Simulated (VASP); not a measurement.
# Na (P6_3/mmc) in VASP: relaxation of cell and atoms with PBE

Aim: the relaxation of cell and atoms of Na with PBE.

All numbers are computed with VASP 6.6.1; they aren't measurements. Logs are shortened: lines on timing, memory, paths and dates and some standing lists are left out, and cuts for length are marked.

## 1. The cell of the first run

Symmetry: P6_3/mmc, No. 194, hexagonal system. Conventional cell: a = 3.735 Å, b = 3.735 Å, c = 11.829 Å, α = 90.00°, β = 90.00°, γ = 120.00°. Within 4.8 Å of Na (site symmetry -3m) lie 12 Na at 3.66 to 3.73 Å. Within 4.8 Å of Na (site symmetry -6m2) lie 12 Na at 3.66 to 3.73 Å.

This isn't the form of Na at room conditions, which is bcc.

## 2. Relaxation of cell and atoms, PBE

Contents of INCAR:

```
  PREC = Accurate
  ENCUT = 600
  EDIFF = 1E-6
  ISMEAR = 0
  SIGMA = 0.1
  LREAL = F
  LASPH = T
  NELM = 80
  ALGO = Fast
  ISIF = 3
  LWAVE = F
  LCHARG = F
  GGA = PE
  IBRION = 2
  NSW = 80
  EDIFFG = -0.01
```

Contents of KPOINTS:

```
regular mesh
0
Gamma
  12 12 4
```

Contents of POSCAR:

```
Na
1.0
    3.7347625662      0.0000000000      0.0000000000
   -1.8673812831      3.2343992595      0.0000000000
    0.0000000000      0.0000000000     11.8292451175
Na
4
Direct
    0.0000000000      0.0000000000      0.0000000000
    0.0000000000      0.0000000000      0.5000000000
    0.3333333333      0.6666666667      0.2500000000
    0.6666666667      0.3333333333      0.7500000000
```

Potentials or basis: VASP PAW PBE potentials, release 64 (Na_pv).

Run with:

```
$ cat potpaw_PBE.64/Na_pv/POTCAR > POTCAR
$ mpirun -np 1 vasp_std > vasp.out
```

OUTCAR:

```text
PREC = Accurate
   ENCUT = 600
   EDIFF = 1E-6
   ISMEAR = 0
   LREAL = F
   LASPH = T
   NELM = 80
   ISIF = 3
   GGA = PE
   IBRION = 2
   NSW = 80
   EDIFFG = -0.01

 ion  position               nearest neighbor table
   1  0.000  0.000  0.000-
   2  0.000  0.000  0.500-
   3  0.333  0.667  0.250-
   4  0.667  0.333  0.750-

  LATTYP: Found a hexagonal cell.
 ALAT       =     3.7347625662
 C/A-ratio  =     3.1673352476

  Lattice vectors:

 A1 = (   3.7347625662,   0.0000000000,   0.0000000000)
 A2 = (  -1.8673812831,   3.2343992595,   0.0000000000)
 A3 = (   0.0000000000,   0.0000000000,  11.8292451175)

Analysis of symmetry for initial positions (statically):
=====================================================================
 Subroutine PRICEL returns:
 Original cell was already a primitive cell.

 Routine SETGRP: Setting up the symmetry group for a
 hexagonal supercell.

 Subroutine GETGRP returns: Found 24 space group operations
 (whereof 12 operations were pure point group operations)
 out of a pool of 24 trial point group operations.

The static configuration has the point symmetry D_3d.
 The point group associated with its full space group is D_6h.

Analysis of symmetry for dynamics (positions and initial velocities):
=====================================================================
 Subroutine PRICEL returns:
 Original cell was already a primitive cell.

 Routine SETGRP: Setting up the symmetry group for a
 hexagonal supercell.

 Subroutine GETGRP returns: Found 24 space group operations
 (whereof 12 operations were pure point group operations)
 out of a pool of 24 trial point group operations.

The dynamic configuration has the point symmetry D_3d.
 The point group associated with its full space group is D_6h.

 Subroutine INISYM returns: Found 24 space group operations
 (whereof 12 operations are pure point group operations),
 and found     1 'primitive' translations

----------------------------------------------------------------------------------------

                                     Primitive cell

  volume of cell :     142.8939

  direct lattice vectors                    reciprocal lattice vectors
     3.734762566  0.000000000  0.000000000     0.267754638  0.154588212  0.000000000
    -1.867381283  3.234399259  0.000000000     0.000000000  0.309176425  0.000000000
     0.000000000  0.000000000 11.829245117     0.000000000  0.000000000  0.084536248

  length of vectors
     3.734762566  3.734762566 11.829245117     0.309176425  0.309176425  0.084536248

  position of ions in fractional coordinates (direct lattice)
     0.000000000  0.000000000  0.000000000
     0.000000000  0.000000000  0.500000000
     0.333333333  0.666666667  0.250000000
     0.666666667  0.333333333  0.750000000

  ion indices of the primitive-cell ions
   primitive index   ion index
                 1           1
                 2           2
                 3           3
                 4           4

----------------------------------------------------------------------------------------

 KPOINTS: regular mesh

Automatic generation of k-mesh.
 Grid dimensions read from file:
 generate k-points for:   12   12    4

 Generating k-lattice:

  Cartesian coordinates                     Fractional coordinates (reciprocal lattice)
     0.022312887  0.012882351  0.000000000     0.083333333  0.000000000  0.000000000
     0.000000000  0.025764702  0.000000000     0.000000000  0.083333333  0.000000000
     0.000000000  0.000000000  0.021134062     0.000000000  0.000000000  0.250000000

  Length of vectors
     0.025764702  0.025764702  0.021134062

  Shift w.r.t. Gamma in fractional coordinates (k-lattice)
     0.000000000  0.000000000  0.000000000

 Subroutine IBZKPT returns following result:
 ===========================================

 Found     57 irreducible k-points:

 Following reciprocal coordinates:
            Coordinates               Weight
  0.000000  0.000000  0.000000      1.000000
  0.083333  0.000000  0.000000      6.000000
  0.166667  0.000000  0.000000      6.000000
  0.250000  0.000000  0.000000      6.000000
  0.333333  0.000000  0.000000      6.000000
  0.416667  0.000000  0.000000      6.000000
[... 16 lines left out ...]
  0.250000  0.000000  0.250000     12.000000
  0.333333  0.000000  0.250000     12.000000
 [... further k-points ...]
   k-points           NKPTS =     57   k-points in BZ     NKDIM =     57   number of bands    NBANDS=     18
   number of dos      NEDOS =    301   number of ions     NIONS =      4
   total plane-waves  NPLWV =  86400
   dimension x,y,z NGX =    30 NGY =   30 NGZ =   96
   dimension x,y,z NGXF=    60 NGYF=   60 NGZF=  192
   ions per type =               4
   NGX,Y,Z   is equivalent  to a cutoff of  13.35, 13.35, 13.49 a.u.
   NGXF,Y,Z  is equivalent  to a cutoff of  26.71, 26.71, 26.98 a.u.
 SYSTEM =  unknown system
   PREC   = accura    normal or accurate (medium, high low for compatibility)
   ISTART =      0    job   : 0-new  1-cont  2-samecut
   ICHARG =      2    charge: 1-file 2-atom 10-const
   ISPIN  =      1    spin polarized calculation?
   LNONCOLLINEAR =      F non collinear calculations
   LSORBIT =      F    spin-orbit coupling
   LASPH  =      T    aspherical Exc in radial PAW
   ENCUT  =  600.0 eV  44.10 Ry    6.64 a.u.   7.46  7.46 23.63*2*pi/ulx,y,z
   NELM   =     80;   NELMIN=  2; NELMDL= -5     # of ELM steps
   EDIFF  = 0.1E-05   stopping-criterion for ELM
   LREAL  =      F    real-space projection
   EDIFFG = -.1E-01   stopping-criterion for IOM
   NSW    =     80    number of steps for IOM
   IBRION =      2    ionic relax: 0-MD 1-quasi-New 2-CG
   NFREE  =      1    steps in history (QN), initial steepest desc. (CG)
   ISIF   =      3    stress and relaxation
   ISYM   =      2    0-nonsym 1-usesym 2-fastsym
   POTIM  = 0.5000    time-step for ionic-motion
   TEBEG  =    0.0;   TEEND  =   0.0 temperature during run
   PSTRESS=    0.0 pullay stress
   NELECT =      28.0000    total number of electrons
   NUPDOWN=      -1.0000    fix difference up-down
   EMIN   =  10.00;   EMAX   =-10.00  energy-range for DOS
   EFERMI =   0.00;   METHOD = LEGACY
   ISMEAR =     0;   SIGMA  =   0.10  broadening in eV -4-tet -1-fermi 0-gaus
   EFERMI_NEDOS =   21; number of points for ismear=-14 and -15
   IALGO  =     68    algorithm
   IMIX   =      4    mixing-type and parameters
     AMIX     =   0.40;   BMIX     =  1.00
     AMIX_MAG =   1.60;   BMIX_MAG =  1.00
  volume/ion in A,a.u.               =      35.72       241.07
  Fermi-wavevector in a.u.,A,eV,Ry     =   0.950874  1.796891 12.301861  0.904161
  Thomas-Fermi vector in A             =   2.079291
   LORBIT       =      0    0 simple, 1 ext, 2 COOP (PROOUT), +10 PAW based schemes
   GGA     = PE    functional components
   LHFCALC =     F    Hartree Fock is set to
   AEXX    =    0.0000 exact exchange contribution
   IVDW    =     0    specifies the selected vdW correction
   LEPSILON=     F    determine dielectric tensor
   LRPA    =     F    only Hartree local field effects (RPA)
 conjugate gradient relaxation of ions
 non-spin polarized calculation
 RMM-DIIS sequential band-by-band and
 Gauss-broadening in eV      SIGMA  =   0.10
  energy-cutoff  :      600.00
  volume of cell :      142.89
 maximum number of plane-waves:      4824
 NGX is ok and might be reduce to    30
   NGX = 15   NGY = 15   NGZ = 47

--------------------------------------- Ionic step        1  -------------------------------------------

 number of electron      28.0000015 magnetization

 Free energy of the ion-electron system (eV)
  ---------------------------------------------------
  ext. energy  EPLUGINS =         0.00000000
  ---------------------------------------------------
  free energy    TOTEN  =        -5.25094035 eV

  energy without entropy =       -5.24258399  energy(sigma->0) =       -5.24676217

------------------------ aborting loop because EDIFF is reached ----------------------------------------

  FORCE on cell =-STRESS in cart. coord.  units (eV):
  Direction    XX          YY          ZZ          XY          YZ          ZX
  --------------------------------------------------------------------------------------
  -------------------------------------------------------------------------------------
  Total        0.1876045      0.1876045      0.4334630      0.0000000      0.0000000      0.0000000
  in kB        2.1034883      2.1034883      4.8601423      0.0000000      0.0000000      0.0000000
  external PRESSURE =       3.0223730 kB  Pullay stress =       0.0000000 kB
[... 289 lines left out ...]
  energy  without entropy=       -5.2506665878  energy(sigma->0) =       -5.25390712

--------------------------------------- Ionic step        9  -------------------------------------------

 number of electron      28.0000005 magnetization

 Free energy of the ion-electron system (eV)
  ---------------------------------------------------
  ext. energy  EPLUGINS =         0.00000000
  ---------------------------------------------------
  free energy    TOTEN  =        -5.25768487 eV

  energy without entropy =       -5.25055632  energy(sigma->0) =       -5.25412060

 E-fermi :   0.3194     XC(G=0):  -6.5022

 val. band max:        0.3026874583   @ k =   0.2500   0.2500   0.2500
 cond. band min:       0.3764220575   @ k =   0.4167   0.0833   0.5000
 fundamental gap:      0.0737345991
 Fermi energy:         0.3193898605

 k-point     1 :       0.0000    0.0000    0.0000
  band No.  band energies     occupation
      1     -24.6027      2.00000
      2     -24.5852      2.00000
      3     -24.5847      2.00000
      4     -24.5720      2.00000
      5     -24.5720      2.00000
      6     -24.5696      2.00000
[... 10 lines left out ...]
     17       1.3316      0.00000
     18       5.9290      0.00000
[... 466 lines left out ...]
      2     -24.5938      2.00000
      3     -24.5932      2.00000
      4     -24.5887      2.00000
      5     -24.5865      2.00000
      6     -24.5798      2.00000
[... 10 lines left out ...]
     17       3.2106      0.00000
     18       3.7218      0.00000

 [... further k-points ...]

------------------------ aborting loop because EDIFF is reached ----------------------------------------

  FORCE on cell =-STRESS in cart. coord.  units (eV):
  Direction    XX          YY          ZZ          XY          YZ          ZX
  --------------------------------------------------------------------------------------
  -------------------------------------------------------------------------------------
  Total       -0.0185460     -0.0185460     -0.0136249      0.0000000      0.0000000      0.0000000
  in kB       -0.2004351     -0.2004351     -0.1472509      0.0000000      0.0000000      0.0000000
  external PRESSURE =      -0.1827070 kB  Pullay stress =       0.0000000 kB
[... 19 lines left out ...]
  FREE ENERGIE OF THE ION-ELECTRON SYSTEM (eV)
  ---------------------------------------------------
  free  energy   TOTEN  =        -5.2576848737 eV

  energy  without entropy=       -5.2505563217  energy(sigma->0) =       -5.25412060

 reached required accuracy - stopping structural energy minimisation
```

Run time: 30 min. Hardware: 1 thread of Intel Xeon 8259CL, shared host; peak memory 0.36 GiB.

Results:

```yaml
Free_energy: -5.2577 eV
Relaxed_volume: 37.06 Å³/atom
Relaxed_cell: a = 3.751 Å, b = 3.751 Å, c = 12.167 Å, α = 90.00°, β = 90.00°, γ = 120.00°
Space_group_after_relaxing_to_0.1_Å: P6_3/mmc (No. 194)
Energy_gained_by_relaxing: 1.7 meV/atom
Ionic_steps: 9
Pressure_after_relaxing: 0.0 GPa
Band_gap_on_the_k_mesh: zero (bands 14 and 15 overlap by 3.73 eV)
```

Step by step:
| step | energy change (eV) | largest force (eV/Å) | pressure (GPa) | volume (Å³) |
| --- | --- | --- | --- | --- |
| 1 | 0.0000 | 0.0000 | 0.30 | 142.89 |
| 2 | -0.0027 | 0.0000 | 0.26 | 144.29 |
| 3 | -0.0062 | 0.0000 | 0.00 | 148.53 |
| 4 | -0.0062 | 0.0000 | -0.05 | 148.92 |
| 5 | -0.0062 | 0.0000 | -0.02 | 148.75 |
| 6 | -0.0064 | 0.0000 | -0.01 | 148.65 |
| 7 | -0.0067 | 0.0000 | -0.04 | 148.35 |
| 8 | -0.0062 | 0.0000 | 0.03 | 147.75 |
| 9 | -0.0067 | 0.0000 | -0.02 | 148.25 |

Final structure:
```
Na
1.0
     3.75097    0.00000    0.00000
    -1.87549    3.24844    0.00000
     0.00000    0.00000   12.16657
Na
4
Direct
  0.00000 0.00000 0.00000
  0.00000 0.00000 0.50000
  0.33333 0.66667 0.25000
  0.66667 0.33333 0.75000
```
